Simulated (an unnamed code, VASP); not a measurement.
**Two plane-wave programs on Li3Si2N**

```
Li Si N
1.0
     4.15747    0.00000    0.00000
    -2.07874    3.60048    0.00000
     0.00000    0.00000    4.86319
Li Si N
3 2 1
Direct
  0.36922 0.00000 0.50000
  0.00000 0.36922 0.50000
  0.63078 0.63078 0.50000
  0.00000 0.00000 0.70122
  0.00000 0.00000 0.29878
  0.00000 0.00000 0.00000
```

Alike in both runs: task relaxation of cell and atoms; functional PBE; k mesh 6 × 6 × 4; occupations gaussian, width 0.1 eV; no spin polarisation.

|  | VASP | unnamed code |
| --- | --- | --- |
| version | VASP 6.6.1 | unnamed code |
| potentials or method | VASP PAW PBE potentials, release 64 (Li_sv, Si, N), cutoff 600 eV | scalar-relativistic, plane waves, PAW |
| valence electrons in the cell | 22 | 22 |

VASP gave:

| Quantity | Value |
| --- | --- |
| relaxed volume (Å³/atom) | 20.72 |
| relaxed length of the cell vector where the two differ most in proportion (Å) | 4.949 |

Task: Which values does the unnamed code return?

Result: Relaxed volume (Å³/atom): 22.63; relaxed length of the cell vector where the two differ most in proportion (Å): 5.127.

One of these differences is far larger than is usual between the two programs; its cause wasn't traced.

Noted on VASP's run: the cutoff is under 1.25 times that of the potentials, so the pressure is a little rough; the volume moved by over 15 %.

How long it took:

|  | VASP | unnamed code |
| --- | --- | --- |
| wall time | not given | 28 s |
| run on | 1 core | 1 thread |
| processor | Intel Xeon Platinum 8559C (Emerald Rapids) | AMD EPYC 9R45 (Zen 5) |
| launch command | `mpirun -np 1 vasp_std > vasp.out` | `dft run input.yaml --threads 1 --pin off --max-ram 2560MiB --backend cpu --events-out ev --progress --plain --runs-dir out` |

Each run was timed once on a host shared with other jobs, which can slow it. The unnamed code's time covers its whole relaxation, of 24 steps. The unnamed code was a development build.
